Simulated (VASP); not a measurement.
# Ag in VASP: further runs

Ag is run at these levels: r2SCAN; tasks: single point.

Everything below comes from runs of VASP 6.6.1. Logs are shortened: lines on timing, memory, paths and dates and some standing lists are left out, and cuts for length are marked.

## Step 1: The cell of the first run

Symmetry: Fm-3m, No. 225, cubic system. The conventional cell has a = 4.209 Å, b = 4.209 Å, c = 4.209 Å, α = 90.00°, β = 90.00°, γ = 90.00°. Ag (site symmetry m-3m) has 12 Ag at 2.98 Å within 3.9 Å.

## Step 2: Single point, r2SCAN (strain +0.030 along x and y, +0.030 along z)

File POSCAR:

```
Ag
1.0
    0.0000000000      2.1043930000      2.1043930000
    2.1043930000      0.0000000000      2.1043930000
    2.1043930000      2.1043930000      0.0000000000
Ag
1
Direct
    0.0000000000      0.0000000000      0.0000000000
```

File INCAR.step1:

```
ALGO = Normal
EDIFF = 1E-4
ENCUT = 520
GGA = PE
ISMEAR = 0
LASPH = True
LCHARG = False
LREAL = False
LWAVE = True
NBANDS = 12
NELM = 80
PREC = Accurate
SIGMA = 0.15
```

File INCAR.step2:

```
ALGO = Normal
EDIFF = 1E-6
ENCUT = 520
ISIF = 2
ISMEAR = 0
ISTART = 1
LASPH = True
LCHARG = False
LMIXTAU = True
LREAL = False
LWAVE = False
METAGGA = R2SCAN
NBANDS = 12
NELM = 80
PREC = Accurate
SIGMA = 0.15
```

File KPOINTS:

```
k-points
0
Gamma
  20 20 20
```

Potentials or basis: VASP PAW PBE potentials, release 64 (Ag).

On the command line:

```console
$ cat potpaw_PBE.64/Ag/POTCAR > POTCAR
$ cp INCAR.step1 INCAR
$ mpirun -np 1 vasp_std > vasp.out
$ cp INCAR.step2 INCAR
$ mpirun -np 1 vasp_std > vasp.out
```

OUTCAR:

```text
EDIFF = 1E-6
   ENCUT = 520
   ISIF = 2
   ISMEAR = 0
   ISTART = 1
   LASPH = True
   LREAL = False
   METAGGA = R2SCAN
   NELM = 80
   PREC = Accurate

 ion  position               nearest neighbor table
   1  0.000  0.000  0.000-

  LATTYP: Found a face centered cubic cell.
 ALAT       =     4.2087860000

  Lattice vectors:

 A1 = (   0.0000000000,   2.1043930000,   2.1043930000)
 A2 = (   2.1043930000,   0.0000000000,   2.1043930000)
 A3 = (   2.1043930000,   2.1043930000,   0.0000000000)

Analysis of symmetry for initial positions (statically):
=====================================================================
 Subroutine PRICEL returns:
 Original cell was already a primitive cell.

 Routine SETGRP: Setting up the symmetry group for a
 face centered cubic supercell.

 Subroutine GETGRP returns: Found 48 space group operations
 (whereof 48 operations were pure point group operations)
 out of a pool of 48 trial point group operations.

The static configuration has the point symmetry O_h .

Analysis of symmetry for dynamics (positions and initial velocities):
=====================================================================
 Subroutine PRICEL returns:
 Original cell was already a primitive cell.

 Routine SETGRP: Setting up the symmetry group for a
 face centered cubic supercell.

 Subroutine GETGRP returns: Found 48 space group operations
 (whereof 48 operations were pure point group operations)
 out of a pool of 48 trial point group operations.

The dynamic configuration has the point symmetry O_h .

 Subroutine INISYM returns: Found 48 space group operations
 (whereof 48 operations are pure point group operations),
 and found     1 'primitive' translations

----------------------------------------------------------------------------------------

                                     Primitive cell

  volume of cell :      18.6385

  direct lattice vectors                    reciprocal lattice vectors
     0.000000000  2.104393000  2.104393000    -0.237598205  0.237598205  0.237598205
     2.104393000  0.000000000  2.104393000     0.237598205 -0.237598205  0.237598205
     2.104393000  2.104393000  0.000000000     0.237598205  0.237598205 -0.237598205

  length of vectors
     2.976061121  2.976061121  2.976061121     0.411532163  0.411532163  0.411532163

  position of ions in fractional coordinates (direct lattice)
     0.000000000  0.000000000  0.000000000

  ion indices of the primitive-cell ions
   primitive index   ion index
                 1           1

----------------------------------------------------------------------------------------

 KPOINTS: k-points

Automatic generation of k-mesh.
 Grid dimensions read from file:
 generate k-points for:   20   20   20

 Generating k-lattice:

  Cartesian coordinates                     Fractional coordinates (reciprocal lattice)
    -0.011879910  0.011879910  0.011879910     0.050000000  0.000000000  0.000000000
     0.011879910 -0.011879910  0.011879910     0.000000000  0.050000000  0.000000000
     0.011879910  0.011879910 -0.011879910     0.000000000  0.000000000  0.050000000

  Length of vectors
     0.020576608  0.020576608  0.020576608

  Shift w.r.t. Gamma in fractional coordinates (k-lattice)
     0.000000000  0.000000000  0.000000000

 Subroutine IBZKPT returns following result:
 ===========================================

 Found    256 irreducible k-points:

 Following reciprocal coordinates:
            Coordinates               Weight
  0.000000  0.000000  0.000000      1.000000
  0.050000  0.000000  0.000000      8.000000
  0.100000  0.000000  0.000000      8.000000
  0.150000  0.000000  0.000000      8.000000
  0.200000  0.000000  0.000000      8.000000
  0.250000  0.000000  0.000000      8.000000
[... 16 lines left out ...]
 -0.400000  0.050000  0.000000     24.000000
 -0.350000  0.050000  0.000000     24.000000
 [... further k-points ...]
   k-points           NKPTS =    256   k-points in BZ     NKDIM =    256   number of bands    NBANDS=     12
   number of dos      NEDOS =    301   number of ions     NIONS =      1
   total plane-waves  NPLWV =  13824
   dimension x,y,z NGX =    24 NGY =   24 NGZ =   24
   dimension x,y,z NGXF=    48 NGYF=   48 NGZF=   48
   ions per type =               1
   NGX,Y,Z   is equivalent  to a cutoff of  13.41, 13.41, 13.41 a.u.
   NGXF,Y,Z  is equivalent  to a cutoff of  26.81, 26.81, 26.81 a.u.
 SYSTEM =  unknown system
   PREC   = accura    normal or accurate (medium, high low for compatibility)
   ISTART =      1    job   : 0-new  1-cont  2-samecut
   ICHARG =      0    charge: 1-file 2-atom 10-const
   ISPIN  =      1    spin polarized calculation?
   LNONCOLLINEAR =      F non collinear calculations
   LSORBIT =      F    spin-orbit coupling
   LASPH  =      T    aspherical Exc in radial PAW
   ENCUT  =  520.0 eV  38.22 Ry    6.18 a.u.   5.53  5.53  5.53*2*pi/ulx,y,z
   NELM   =     80;   NELMIN=  2; NELMDL=  0     # of ELM steps
   EDIFF  = 0.1E-05   stopping-criterion for ELM
   LREAL  =      F    real-space projection
   EDIFFG = 0.1E-04   stopping-criterion for IOM
   NSW    =      0    number of steps for IOM
   IBRION =     -1    ionic relax: 0-MD 1-quasi-New 2-CG
   NFREE  =      0    steps in history (QN), initial steepest desc. (CG)
   ISIF   =      2    stress and relaxation
   ISYM   =      2    0-nonsym 1-usesym 2-fastsym
   POTIM  = 0.5000    time-step for ionic-motion
   TEBEG  =    0.0;   TEEND  =   0.0 temperature during run
   PSTRESS=    0.0 pullay stress
   NELECT =      11.0000    total number of electrons
   NUPDOWN=      -1.0000    fix difference up-down
   EMIN   =  10.00;   EMAX   =-10.00  energy-range for DOS
   EFERMI =   0.00;   METHOD = LEGACY
   ISMEAR =     0;   SIGMA  =   0.15  broadening in eV -4-tet -1-fermi 0-gaus
   EFERMI_NEDOS =   21; number of points for ismear=-14 and -15
   IALGO  =     38    algorithm
   IMIX   =      4    mixing-type and parameters
     AMIX     =   0.40;   BMIX     =  1.00
     AMIX_MAG =   1.60;   BMIX_MAG =  1.00
  volume/ion in A,a.u.               =      18.64       125.78
  Fermi-wavevector in a.u.,A,eV,Ry     =   1.373206  2.594982 25.656417  1.885693
  Thomas-Fermi vector in A             =   2.498743
   LORBIT       =      0    0 simple, 1 ext, 2 COOP (PROOUT), +10 PAW based schemes
   METAGGA = R2SCAN    functional components
   LHFCALC =     F    Hartree Fock is set to
   AEXX    =    0.0000 exact exchange contribution
   IVDW    =     0    specifies the selected vdW correction
   LEPSILON=     F    determine dielectric tensor
   LRPA    =     F    only Hartree local field effects (RPA)
 non-spin polarized calculation
 Gauss-broadening in eV      SIGMA  =   0.15
  energy-cutoff  :      520.00
  volume of cell :       18.64
 maximum number of plane-waves:       531
 NGX is ok and might be reduce to    24

 number of electron      11.0000003 magnetization

 Free energy of the ion-electron system (eV)
  ---------------------------------------------------
  ext. energy  EPLUGINS =         0.00000000
  ---------------------------------------------------
  free energy    TOTEN  =       -21.33337737 eV

  energy without entropy =      -21.33094765  energy(sigma->0) =      -21.33216251

 E-fermi :   7.2829     XC(G=0): -12.3602

 val. band max:        7.2758356926   @ k =   0.5000   0.0500   0.0000
 cond. band min:       7.3792480628   @ k =   0.5000   0.2000   0.0500
 fundamental gap:      0.1034123702
 Fermi energy:         7.2829269596

 k-point     1 :       0.0000    0.0000    0.0000
  band No.  band energies     occupation
      1      -0.0414      2.00000
      2       2.4281      2.00000
      3       2.4281      2.00000
      4       2.4281      2.00000
      5       3.3171      2.00000
      6       3.3171      2.00000
      7      23.6642      0.00000
      8      26.8324      0.00000
      9      26.8324      0.00000
     10      26.8324      0.00000
     11      31.5965      0.00000
     12      32.1110      0.00000

 k-point     2 :       0.0500    0.0000    0.0000
  band No.  band energies     occupation
      1       0.0340      2.00000
      2       2.4129      2.00000
      3       2.4476      2.00000
      4       2.4476      2.00000
      5       3.3100      2.00000
      6       3.3100      2.00000
      7      23.6528      0.00000
      8      26.0991      0.00000
      9      26.8371      0.00000
     10      26.8371      0.00000
     11      31.5312      0.00000
     12      32.0776      0.00000

 k-point     3 :       0.1000    0.0000    0.0000
  band No.  band energies     occupation
      1       0.2532      2.00000
      2       2.3770      2.00000
      3       2.4997      2.00000
      4       2.4997      2.00000
      5       3.2948      2.00000
      6       3.2948      2.00000
      7      23.3375      0.00000
      8      24.8795      0.00000
      9      26.8398      0.00000
     10      26.8398      0.00000
     11      30.8437      0.00000
     12      31.9198      0.00000
[... 286 lines left out ...]
 k-point    23 :      -0.4000    0.0500    0.0000
  band No.  band energies     occupation
      1       1.1558      2.00000
      2       2.4256      2.00000
      3       2.4655      2.00000
      4       3.8401      2.00000
      5       3.8676      2.00000
      6       6.0873      2.00000
      7      12.1391      0.00000
      8      22.8793      0.00000
      9      24.3324      0.00000
     10      25.3720      0.00000
     11      29.6212      0.00000
     12      30.0286      0.00000

 k-point    24 :      -0.3500    0.0500    0.0000
  band No.  band energies     occupation
      1       1.2143      2.00000
      2       2.4757      2.00000
      3       2.5101      2.00000
      4       3.6841      2.00000
      5       3.7143      2.00000
      6       5.0331      2.00000
      7      13.7954      0.00000
      8      23.0538      0.00000
      9      24.5846      0.00000
     10      26.0610      0.00000
     11      29.5184      0.00000
     12      29.9344      0.00000

 [... further k-points ...]

------------------------ aborting loop because EDIFF is reached ----------------------------------------

  FORCE on cell =-STRESS in cart. coord.  units (eV):
  Direction    XX          YY          ZZ          XY          YZ          ZX
  --------------------------------------------------------------------------------------
  -------------------------------------------------------------------------------------
  Total       -0.7281393     -0.7281393     -0.7281393     -0.0000000     -0.0000000     -0.0000000
  in kB      -62.5913770    -62.5913770    -62.5913770     -0.0000000     -0.0000000     -0.0000000
  external PRESSURE =     -62.5913770 kB  Pullay stress =       0.0000000 kB

 VOLUME and BASIS-vectors are now :
 -----------------------------------------------------------------------------
  energy-cutoff  :      520.00
  volume of cell :       18.64
      direct lattice vectors                 reciprocal lattice vectors
     0.000000000  2.104393000  2.104393000    -0.237598205  0.237598205  0.237598205
     2.104393000  0.000000000  2.104393000     0.237598205 -0.237598205  0.237598205
     2.104393000  2.104393000  0.000000000     0.237598205  0.237598205 -0.237598205

 POSITION                                       TOTAL-FORCE (eV/Angst)
 -----------------------------------------------------------------------------------
      0.00000      0.00000      0.00000         0.000000      0.000000      0.000000
 -----------------------------------------------------------------------------------
    total drift:                               -0.000000      0.000000      0.000000

  FREE ENERGIE OF THE ION-ELECTRON SYSTEM (eV)
  ---------------------------------------------------
  free  energy   TOTEN  =       -21.3333773652 eV

  energy  without entropy=      -21.3309476503  energy(sigma->0) =      -21.33216251
```

Run time: 2.9 min. Hardware: 1 thread of Intel Xeon Platinum 8259CL at 2.50GHz (Skylake/Cascade Lake), shared host; peak memory 0.19 GiB.

What came out:

| Item | Value |
| --- | --- |
| Free energy | -21.3334 eV |
| Pressure | -6.3 GPa |
| Band gap on the k mesh | zero (an odd number of electrons rules out a gap without spin polarisation) |

Caveat: the cell differs from its parent crystal (strain +0.030 along x and y, +0.030 along z); the cell stands under tension; the PAW data sets were made with another functional, which shifts forces and pressure a little.

[end of part 1 of 3]

The gap in the log of VASP goes by the Fermi energy; the results here count the filled bands.